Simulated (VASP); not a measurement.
Here is a VASP 6.6.1 calculation.

File INCAR:

```
SYSTEM = In12Se11
  PREC = Accurate
  ENCUT = 400
  EDIFF = 1E-6
  ISMEAR = -1
  SIGMA = 0.01
  LREAL = .False.
  LASPH = .True.
  NELM = 120
  ALGO = Normal
  ISIF = 2
  LWAVE = .False.
  LCHARG = .False.
  GGA = PS
  NBANDS = 128
  GGA_COMPAT = .False.
```

Contents of KPOINTS:

```
Automatic mesh
0
Gamma
  1 1 1
  0 0 0
```

The input POSCAR:

```
In12Se11
1.0
   -3.9736966564      6.8826445028      0.0000000000
  -11.9210899693      0.0000000000      0.0000000000
   -1.9868483282      1.1471074171      8.1298164551
In Se
12 11
Direct
    0.4142957045      0.3077546852      0.3506003684
    0.4859541257      0.3366434946      0.0038577002
    0.4302335785      0.6391981687      0.3314161517
    0.5106833164      0.6582121224     -0.0090280805
    0.4344490765      0.9670203393      0.3399724081
    0.5275491452      0.9819166657     -0.0001128741
    0.9438994672      0.3019450913      0.3346423557
    1.0392751017      0.3467503425     -0.0107241731
    0.9283192911      0.6337148915      0.3366439736
    1.0322671788      0.6205557342     -0.0031505301
    0.9293449443      0.9748936799      0.3356914612
    1.0095912829      1.0014568021     -0.0062116873
    0.2185541854      0.1239012209      0.8428119451
    0.0726297661      0.0640590605      0.4987303240
    0.0612365600      0.3993161163      0.5177538616
    0.1907184717      0.7791986148      0.8513421126
    0.0686906186      0.7313315556      0.4908458303
    0.6941557360      0.1283159518      0.8413821904
    0.5707827445      0.0640270928      0.4990652774
    0.7116809392      0.4445115391      0.8394911926
    0.5766716710      0.3981659638      0.4887778233
    0.7220180820      0.7749869588      0.8370899490
    0.5679000598      0.7282516176      0.5001075537
```

Potentials or basis: VASP PAW PBE potentials, release 64 (In_d, Se).

Launch:

```console
$ cat potpaw_PBE.64/In_d/POTCAR potpaw_PBE.64/Se/POTCAR > POTCAR
$ mpirun -np 1 vasp_gam > vasp.out
```

Question: Predict the pressure.

Answer: 0.6 GPa.

Question: What does it give for the largest force?

Answer: 0.467 eV/Å.

Stress tensor (GPa, compression positive):
```
 0.28 -1.43  0.93
-1.43  1.15  1.06
 0.93  1.06  0.27
```

Caveat: the k points lie up to 0.83 Å⁻¹ apart, too coarse for converged energies, forces and pressures; the PAW data sets were made with another functional, which shifts forces and pressure a little.

The PBEsol single point behind this (23 atoms in its input) took 3.6 min of wall time on one MPI rank of Intel Xeon 8481C. The host was shared with other jobs, which can slow a run.
